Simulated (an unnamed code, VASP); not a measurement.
## CuO in VASP and in the unnamed code

File INCAR:

```
ALGO = Fast
EDIFF = 1E-7
EDIFFG = -0.01
ENCUT = 600
GGA = RP
IBRION = 2
ISIF = 3
ISMEAR = -1
LASPH = T
LCHARG = F
LREAL = F
LWAVE = F
NELM = 80
NSW = 60
PREC = Accurate
SIGMA = 0.05
```

File KPOINTS:

```
k-points
0
Gamma
  7 7 7
```

Contents of POSCAR:

```
CuO
1.0
    4.1609370000      0.0000000000      0.0000000000
    0.0000000000      4.1609370000      0.0000000000
    0.0000000000      0.0000000000      3.8876430000
Cu O
3 3
Direct
    0.5000000000      0.0000000000      0.5000000000
    0.0000000000      0.5000000000      0.5000000000
    0.0000000000      0.0000000000      0.0000000000
    0.0000000000      0.0000000000      0.5000000000
    0.5000000000      0.0000000000      0.0000000000
    0.0000000000      0.5000000000      0.0000000000
```

The input input.yaml:

```yaml
crystal:
  lattice:
    - [4.160937, 0.0, 0.0]
    - [0.0, 4.160937, 0.0]
    - [0.0, 0.0, 3.887643]
  atoms:
    - { symbol: Cu, position: [0.5, 0.0, 0.5] }
    - { symbol: Cu, position: [0.0, 0.5, 0.5] }
    - { symbol: Cu, position: [0.0, 0.0, 0.0] }
    - { symbol: O, position: [0.0, 0.0, 0.5] }
    - { symbol: O, position: [0.5, 0.0, 0.0] }
    - { symbol: O, position: [0.0, 0.5, 0.0] }
hamiltonian:
  xc: rpbe
  pseudopotentials: { kind: paw }
kpoints:
  mp_grid: { grid: [7, 7, 7] }
scf:
  occupations: { method: fermi_dirac, width: 0.05 }
output:
  forces: true
  stress: true
  eigenvalues: true
  write_density: true
  write_potential: true
  elf: true
  volumetric_format: npy
relax:
  f_tol: 0.01
  max_steps: 40
  cell: { stress_tol: 0.05 }
```

Alike in both runs: task relaxation of cell and atoms; functional RPBE; k mesh 7 × 7 × 7; occupations fermi-dirac, width 0.05 eV; no spin polarisation.

```csv
,VASP,unnamed code
version,VASP 6.6.1,unnamed code
potentials or method,"VASP PAW PBE potentials, release 64 (Cu, O)",unnamed-code PAW
plane-wave cutoff (eV),600,420
valence electrons in the cell,51,75
```

```csv
,VASP,unnamed code,unnamed code less VASP
"gap on the k mesh at the Fermi level, each at its own relaxed structure (eV)",none,none,-
relaxed volume (Å³/atom),12.04,12.05,+0.010
relaxed length of the cell vector where the two differ most in proportion (Å),3.887,3.870,-0.0175
```

VASP's potentials were made for PBE, not for RPBE. A gap of «none» marks a metal or a gap that the smearing closes. VASP's potentials hold 51 valence electrons a cell and the unnamed code's 75, so a difference there can come from the potentials and not from the codes.

Noted on the unnamed code's run: the plane-wave basis is chosen anew once the cell has moved, so the energies of steps on either side of that aren't comparable.

Cost of the runs:

|  | VASP | unnamed code |
| --- | --- | --- |
| wall time | not given | 41 s |
| run on | 1 core | 2 threads |
| processor | virtual AMD Turin | AMD EPYC 7R13 (Zen 3) |
| launch command | `mpirun -np 1 vasp_std > vasp.out` | `dft run input.yaml --threads 2 --pin off --max-ram 5632MiB --backend cpu --events-out ev --progress --plain --runs-dir out` |

Each run was timed once on a shared host, so it is rough. The unnamed code's time covers its whole relaxation, of 9 steps. The unnamed code was a development build. These times show the scale of the cost.
